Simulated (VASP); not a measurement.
# MgW2Br4O4 (Pm) in VASP: single point with PBE

Aim: the single point of MgW2Br4O4 with PBE.

Program: VASP 6.6.1. These are calculated values, not measurements. Logs are shortened: lines on timing, memory, paths and dates and some standing lists are left out, and cuts for length are marked.

### Step 1. The cell of the first run

Symmetry: Pm, No. 6, monoclinic system. Conventional cell: a = 3.858 Å, b = 8.481 Å, c = 7.755 Å, α = 90.00°, β = 90.09°, γ = 90.00°. Mg (site symmetry m) has 8 Br at 3.01 to 3.13 Å and 2 Mg at 3.86 Å within 4.0 Å. W (site symmetry m) has 4 O at 1.93 to 2.01 Å and 2 Br at 2.67 Å within 2.7 Å. Within 2.5 Å of W (site symmetry m) lie 4 O at 1.88 to 1.93 Å. Within 3.6 Å of Br (site symmetry 1) lie 1 W at 2.67 Å and 2 Mg at 3.01 to 3.03 Å and 2 Br at 3.14 to 3.59 Å and 4 O at 3.25 to 3.42 Å. Within 3.6 Å of Br (site symmetry 1) lie 1 W at 2.67 Å and 2 Mg at 3.12 to 3.13 Å and 2 Br at 3.16 to 3.59 Å and 4 O at 3.18 to 3.34 Å. Within 2.6 Å of O (site symmetry m) lie 2 W at 1.93 Å. Within 2.5 Å of O (site symmetry m) lie 2 W at 1.89 to 2.01 Å. O (site symmetry m) has 2 W at 1.93 Å and 4 O at 2.69 to 2.70 Å within 2.8 Å.

### Step 2. Single point, PBE

Contents of INCAR:

```
PREC = Accurate ; ENCUT = 840
EDIFF = 1E-6 ; ISMEAR = 0
SIGMA = 0.1 ; LREAL = False
LASPH = True ; NELM = 120
ALGO = Normal ; ISIF = 2
LWAVE = False ; LCHARG = False
GGA = PE ; NBANDS = 56
GGA_COMPAT = False
```

Contents of KPOINTS:

```
Automatic mesh
0
Gamma
  6 2 4
```

Contents of POSCAR:

```
MgW2Br4O4
1.0
    3.8578232664      0.0000000000      0.0000000000
    0.0000000000      8.4808919300      0.0000000000
   -0.0119060088      0.0000000000      7.7552361765
Mg W Br O
1 2 4 4
Direct
    0.4993108400      0.5000000000      0.2044046200
    0.0013945000      0.0000000000      0.9677061800
    0.9985279300      0.0000000000      0.4646644000
    0.0034773300      0.3147920700      0.9840945700
    0.0034773300      0.6852079300      0.9840945700
    0.9970343300      0.3139349500      0.4475965200
    0.9970343300      0.6860650500      0.4475965200
    0.5010969100      0.0000000000      0.9656719900
    0.9997847200      0.0000000000      0.7084382400
    0.4987986700      0.0000000000      0.4658200300
    0.0000630900      0.0000000000      0.2224853600
```

Potentials or basis: VASP PAW PBE potentials, release 64 (Mg_sv, W_sv, Br, O).

The run is started by

```sh
> cat potpaw_PBE.64/Mg_sv/POTCAR potpaw_PBE.64/W_sv/POTCAR potpaw_PBE.64/Br/POTCAR potpaw_PBE.64/O/POTCAR > POTCAR
> mpirun -np 1 vasp_std > vasp.out
```

OUTCAR:

```text
PREC = Accurate
   ENCUT = 840
   EDIFF = 1E-6
   ISMEAR = 0
   LREAL = False
   LASPH = True
   NELM = 120
   ISIF = 2
   GGA = PE

 ion  position               nearest neighbor table
   1  0.499  0.500  0.204-
   2  0.001  0.000  0.968-   8 1.93   8 1.93  11 1.98   9 2.01   4 2.67   5 2.67
   3  0.999  0.000  0.465-  11 1.88   9 1.89  10 1.93  10 1.93   7 2.67   6 2.67
   4  0.003  0.315  0.984-   2 2.67
   5  0.003  0.685  0.984-   2 2.67
   6  0.997  0.314  0.448-   3 2.67
   7  0.997  0.686  0.448-   3 2.67
   8  0.501  0.000  0.966-   2 1.93   2 1.93
   9  1.000  0.000  0.708-   3 1.89   2 2.01
  10  0.499  0.000  0.466-   3 1.93   3 1.93
  11  0.000  0.000  0.222-   3 1.88   2 1.98

  LATTYP: Found a simple monoclinic cell.
 ALAT       =     3.8578232664
 B/A-ratio  =     2.1983619633
 C/A-ratio  =     2.0102645404
 COS(beta)  =    -0.0015352201

  Lattice vectors:

 A1 = (   3.8578232664,   0.0000000000,   0.0000000000)
 A2 = (   0.0000000000,   8.4808919300,   0.0000000000)
 A3 = (  -0.0119060088,   0.0000000000,   7.7552361765)

Analysis of symmetry for initial positions (statically):
=====================================================================
 Subroutine PRICEL returns:
 Original cell was already a primitive cell.

 Routine SETGRP: Setting up the symmetry group for a
 simple monoclinic supercell.

 Subroutine GETGRP returns: Found  2 space group operations
 (whereof  2 operations were pure point group operations)
 out of a pool of  4 trial point group operations.

The static configuration has the point symmetry C_1h.

Analysis of symmetry for dynamics (positions and initial velocities):
=====================================================================
 Subroutine PRICEL returns:
 Original cell was already a primitive cell.

 Routine SETGRP: Setting up the symmetry group for a
 simple monoclinic supercell.

 Subroutine GETGRP returns: Found  2 space group operations
 (whereof  2 operations were pure point group operations)
 out of a pool of  4 trial point group operations.

The dynamic configuration has the point symmetry C_1h.

 Subroutine INISYM returns: Found  2 space group operations
 (whereof  2 operations are pure point group operations),
 and found     1 'primitive' translations

[... 111 lines left out ...]
   NELM   =    120;   NELMIN=  2; NELMDL= -5     # of ELM steps
   EDIFF  = 0.1E-05   stopping-criterion for ELM
   LREAL  =      F    real-space projection
   EDIFFG = 0.1E-04   stopping-criterion for IOM
   NSW    =      0    number of steps for IOM
   IBRION =     -1    ionic relax: 0-MD 1-quasi-New 2-CG
   NFREE  =      0    steps in history (QN), initial steepest desc. (CG)
   ISIF   =      2    stress and relaxation
   ISYM   =      2    0-nonsym 1-usesym 2-fastsym
   POTIM  = 0.5000    time-step for ionic-motion
   TEBEG  =    0.0;   TEEND  =   0.0 temperature during run
   PSTRESS=    0.0 pullay stress
   NELECT =      90.0000    total number of electrons
   NUPDOWN=      -1.0000    fix difference up-down
   EMIN   =  10.00;   EMAX   =-10.00  energy-range for DOS
   EFERMI =   0.00;   METHOD = LEGACY
   ISMEAR =     0;   SIGMA  =   0.10  broadening in eV -4-tet -1-fermi 0-gaus
   EFERMI_NEDOS =   21; number of points for ismear=-14 and -15
   IALGO  =     38    algorithm
   IMIX   =      4    mixing-type and parameters
     AMIX     =   0.40;   BMIX     =  1.00
     AMIX_MAG =   1.60;   BMIX_MAG =  1.00
  volume/ion in A,a.u.               =      23.07       155.66
  Fermi-wavevector in a.u.,A,eV,Ry     =   1.158856  2.189920 18.271898  1.342947
  Thomas-Fermi vector in A             =   2.295454
   LORBIT       =      0    0 simple, 1 ext, 2 COOP (PROOUT), +10 PAW based schemes
   GGA     = PE    functional components
   LHFCALC =     F    Hartree Fock is set to
   AEXX    =    0.0000 exact exchange contribution
   IVDW    =     0    specifies the selected vdW correction
   LEPSILON=     F    determine dielectric tensor
   LRPA    =     F    only Hartree local field effects (RPA)
 non-spin polarized calculation
 Gauss-broadening in eV      SIGMA  =   0.10
  energy-cutoff  :      840.00
  volume of cell :      253.73
 maximum number of plane-waves:     14088
   NGX = 19   NGY = 41   NGZ = 37

 number of electron      89.9999992 magnetization

 Free energy of the ion-electron system (eV)
  ---------------------------------------------------
  ext. energy  EPLUGINS =         0.00000000
  ---------------------------------------------------
  free energy    TOTEN  =       -69.13021916 eV

  energy without entropy =      -69.10756181  energy(sigma->0) =      -69.11889048

 E-fermi :   2.3848     XC(G=0):  -8.5047

 val. band max:        2.3721741376   @ k =   0.1667   0.5000  -0.0000
 cond. band min:       2.4392723788   @ k =  -0.1667   0.0000   0.2500
 fundamental gap:      0.0670982412
 Fermi energy:         2.3847871251

 k-point     1 :       0.0000    0.0000    0.0000
  band No.  band energies     occupation
      1     -75.8629      2.00000
      2     -73.4905      2.00000
      3     -73.4897      2.00000
      4     -42.6204      2.00000
      5     -42.6178      2.00000
      6     -42.6153      2.00000
[... 1405 lines left out ...]
     55       6.8721      0.00000
     56       6.8806      0.00000

 [... further k-points ...]
[... 5 lines left out ...]
  --------------------------------------------------------------------------------------
  -------------------------------------------------------------------------------------
  Total       -7.4203577     -3.1552491     -7.0586843      0.0000000      0.0000000     -0.0001745
  in kB      -46.8550643    -19.9234870    -44.5713157      0.0000000      0.0000000     -0.0011018
  external PRESSURE =     -37.1166223 kB  Pullay stress =       0.0000000 kB

 VOLUME and BASIS-vectors are now :
 -----------------------------------------------------------------------------
  energy-cutoff  :      840.00
  volume of cell :      253.73
      direct lattice vectors                 reciprocal lattice vectors
     3.857823266  0.000000000  0.000000000     0.259213533  0.000000000  0.000397950
     0.000000000  8.480891930  0.000000000     0.000000000  0.117912126  0.000000000
    -0.011906009  0.000000000  7.755236177     0.000000000  0.000000000  0.128945138

 POSITION                                       TOTAL-FORCE (eV/Angst)
 -----------------------------------------------------------------------------------
      1.92382      4.24045      1.58521         0.003185      0.000000      0.086112
     -0.00614      0.00000      7.50479         0.002906      0.000000      0.170237
      3.84661      0.00000      3.60358        -0.014720      0.000000      0.011176
      0.00170      2.66972      7.63189        -0.003017     -0.337997     -0.054131
      0.00170      5.81117      7.63189        -0.003017      0.337997     -0.054131
      3.84105      2.66245      3.47122        -0.002758     -0.218214      0.016439
      3.84105      5.81844      3.47122        -0.002758      0.218214      0.016439
      1.92165      0.00000      7.48901        -0.001215      0.000000     -0.013017
      3.84856      0.00000      5.49411         0.007284      0.000000      1.591773
      1.91873      0.00000      3.61254         0.012470      0.000000     -0.022248
     -0.00241      0.00000      1.72543         0.001640      0.000000     -1.748649
 -----------------------------------------------------------------------------------
    total drift:                               -0.000139      0.000000      0.001238

  FREE ENERGIE OF THE ION-ELECTRON SYSTEM (eV)
  ---------------------------------------------------
  free  energy   TOTEN  =       -69.1302191608 eV

  energy  without entropy=      -69.1075618061  energy(sigma->0) =      -69.11889048
```

It took 7.7 min on 1 thread of AMD EPYC 9R45 (Zen 5), shared host; peak memory 0.95 GiB.

Results:

| Quantity | Value |
| --- | --- |
| Free energy | -69.1302 eV |
| Pressure | -3.7 GPa |
| Largest force | 1.749 eV/Å |
| Band gap on the k mesh | zero (bands 45 and 46 overlap by 1.37 eV) |

Forces in eV/Å, atoms in the order of the input:
```
Mg   0.003  0.000  0.086
W    0.003  0.000  0.170
W   -0.015  0.000  0.011
Br  -0.003 -0.338 -0.054
Br  -0.003  0.338 -0.054
Br  -0.003 -0.218  0.016
Br  -0.003  0.218  0.016
O   -0.001  0.000 -0.013
O    0.007  0.000  1.592
O    0.012  0.000 -0.022
O    0.002  0.000 -1.749
```

Caveat: the k points lie up to 0.37 Å⁻¹ apart, too coarse for converged energies and pressures of a metal; spin-orbit coupling is left out, which moves the levels of the heavy elements; forces of over 1 eV/Å act on the atoms, so gaps and moduli don't describe the material at rest.

The gap in the log of VASP goes by the Fermi energy; the results here count the filled bands.